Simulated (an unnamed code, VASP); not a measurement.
**Two plane-wave programs on Rb**

INCAR

```
SYSTEM = Rb
PREC = Accurate ; ENCUT = 520
EDIFF = 1E-7 ; ISMEAR = 0
SIGMA = 0.1 ; LREAL = .False.
LASPH = .True. ; NELM = 60
ALGO = Fast ; ISIF = 2
LWAVE = .False. ; LCHARG = .False.
GGA = PE ; NBANDS = 26
```

The input KPOINTS:

```
regular mesh
0
Gamma
  4 4 2
  0 0 0
```

POSCAR

```
Rb
1.0
    5.7400000000      0.0000000000      0.0000000000
    0.0000000000      4.6400000000      0.0000000000
    0.0000000000      0.0000000000     12.3800000000
Rb
4
Direct
    0.0470000000      0.2500000000      0.8930000000
    0.4530000000      0.7500000000      0.3930000000
    0.5470000000      0.2500000000      0.6070000000
    0.9530000000      0.7500000000      0.1070000000
```

Input for the unnamed code:

```yaml
crystal:
  lattice:
    - [5.74, 0.0, 0.0]
    - [0.0, 4.64, 0.0]
    - [0.0, 0.0, 12.38]
  atoms:
    - { symbol: Rb, position: [0.047, 0.25, 0.893] }
    - { symbol: Rb, position: [0.453, 0.75, 0.393] }
    - { symbol: Rb, position: [0.547, 0.25, 0.607] }
    - { symbol: Rb, position: [0.953, 0.75, 0.107] }
basis:
  ecutwfc: 420
kpoints:
  mp_grid: { grid: [4, 4, 2] }
hamiltonian:
  xc: pbe
scf:
  occupations: { method: gaussian, width: 0.1 }
  lower_state_search: "off"
output:
  forces: true
  stress: true
  eigenvalues: true
```

Alike in both runs: task single point; functional PBE; k mesh 4 × 4 × 2; occupations gaussian, width 0.1 eV; no spin polarisation.

```csv
,VASP,unnamed code
version,VASP 6.6.1,unnamed code
potentials or method,"VASP PAW PBE potentials, release 64 (Rb_sv)","scalar-relativistic, plane waves, PAW"
plane-wave cutoff (eV),520,420
valence electrons in the cell,36,36
```

|  | VASP | unnamed code | unnamed code less VASP |
| --- | --- | --- | --- |
| gap on the k mesh at the Fermi level (eV) | none | none | - |
| pressure (GPa) | 1.2 | 1.2 | 0.00 |
| traceless stress, the component that is largest in VASP (GPa) | -1.56 | -1.56 | +0.002 |
| rms of the force components (eV/Å) | 0.445 | 0.444 | -0.0009 |

Atom by atom the forces differ by 0.001 eV/Å (rms over components). A gap of «none» marks a metal or a gap that the smearing closes. The functional is the same, so the differences come from potentials, cutoffs and numerics.
